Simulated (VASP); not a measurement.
Write the native input for VASP 6.6.1 that does the following.

```
Task                   : single point
Functional             : PBE
Dispersion             : D3(BJ)
Potentials or basis    : VASP PAW PBE potentials, release 64 (Si)
Cutoff                 : 400 eV
k mesh                 : 2 × 2 × 2
Occupations            : fermi-dirac, width 0.05 eV
Spin                   : no spin polarisation
Dipole correction      : no
Further INCAR settings : ALGO = Normal; EDIFF = 1e-06; NBANDS = 48
```

The structure of Si (a cell with a defect) lies in POSCAR:

```
Si
1.0
    0.0000000000      5.4300000000      5.4300000000
    5.4300000000      0.0000000000      5.4300000000
    5.4300000000      5.4300000000      0.0000000000
Si
17
Direct
    0.2018876611     -0.2384806630     -0.2049631676
    0.3930202578      0.0684530387     -0.0485082873
    0.1405709024     -0.0848434622      0.3774401473
    0.3312799263      0.0887753223      0.4393830571
    0.1779742173      0.3835359116      0.0140515654
    0.3410589319      0.4786832413      0.1180202578
    0.1636187845      0.3901197053      0.4909668508
    0.2713259669      0.5695764273      0.5961325967
    0.8110589319     -0.0811325967     -0.0805432781
    0.7816850829      0.0619060773      0.1343370166
    0.6806906077     -0.0904327808      0.5064732965
    0.7991252302      0.1030110497      0.5490331492
    0.6920810313      0.4316390424      0.0321915285
    0.8205985267      0.5719429098      0.1583701657
    0.6369244936      0.4655248619      0.5123941068
    0.7833793738      0.5391988950      0.6758655617
    0.1649631676      0.9062707182      0.0382412523
```

The input as run:

INCAR

```
SYSTEM = Si
PREC     = Accurate       ! precision mode
ENCUT    = 400            ! plane-wave cutoff, eV
EDIFF    = 1E-6           ! SCF threshold, eV
ISMEAR   = -1             ! smearing method
SIGMA    = 0.05           ! smearing width, eV
LREAL    = .False.        ! projectors in reciprocal space
LASPH    = .True.         ! aspherical terms in the spheres
NELM     = 120            ! most SCF steps
ALGO     = Normal         ! electronic algorithm
ISIF     = 2              ! what is computed and relaxed
LWAVE    = .False.        ! write WAVECAR
LCHARG   = .True.         ! write CHGCAR
GGA      = PE             ! functional
IVDW     = 12             ! dispersion correction
LELF     = .True.         ! ELF
LVHAR    = .True.       
NBANDS   = 48             ! bands
GGA_COMPAT= .False.
```

KPOINTS

```
Automatic mesh
0
Gamma
  2 2 2
  0 0 0
```

Potentials or basis: VASP PAW PBE potentials, release 64 (Si).

Run with:

```bash
$ cat potpaw_PBE.64/Si/POTCAR > POTCAR
$ mpirun -np 1 vasp_std > vasp.out
```

Results of the run:

* Pressure: 0.5 GPa
* Largest force: 3.231 eV/Å
* Band gap on the k mesh: zero (bands 34 and 35 overlap by 0.12 eV)
* Dispersion energy per atom: -0.337 eV

Caveat: the k points lie up to 0.50 Å⁻¹ apart; the atoms stand as in a frame of molecular dynamics.

Run time: 2.9 min on 1 thread of Intel(R) Xeon(R) Processor (Emerald Rapids) (shared host), peak memory 0.34 GiB.
